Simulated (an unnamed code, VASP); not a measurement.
## Cu in VASP and in the unnamed code

```
Cu
1.0
    -1.44509    1.44509    1.25121
     1.44509   -1.44509    1.25121
     1.44509    1.44509   -1.25121
Cu
1
Direct
  0.00000 0.00000 0.00000
```

Change from the starting cell: strain +0.000 along x and y, -0.080 along z, atoms carried along.

Alike in both runs: task single point; functional PBEsol; k mesh 30 × 30 × 30; occupations gaussian, width 0.15 eV; no spin polarisation.

```csv
,VASP,unnamed code
version,VASP 6.6.1,unnamed code
potentials or method,"VASP PAW PBE potentials, release 64 (Cu)","scalar-relativistic, plane waves, PAW"
plane-wave cutoff (eV),520,420
valence electrons in the cell,11,19
```

```csv
,VASP,unnamed code,unnamed code less VASP
gap on the k mesh at the Fermi level (eV),none,none,-
pressure (GPa),19.0,17.8,-1.24
"traceless stress, the component that is largest in VASP (GPa)",3.78,3.76,-0.016
```

VASP's potentials were made for PBE, not for PBEsol. A gap of «none» marks a metal or a gap that the smearing closes. VASP's potentials hold 11 valence electrons a cell and the unnamed code's 19, so a difference there can come from the potentials and not from the codes.

Run times:

- unnamed code: 18 s of wall time on 2 threads of an Intel Xeon at 2.5 GHz (Skylake/Cascade Lake), started by `dft run input.yaml --threads 2 --pin off --max-ram 5120MiB --backend cpu --events-out ev --progress --plain --runs-dir out`.

Each run was timed once on a shared host, so it is rough. A time includes anything else that the run computed. The unnamed code was a development build.
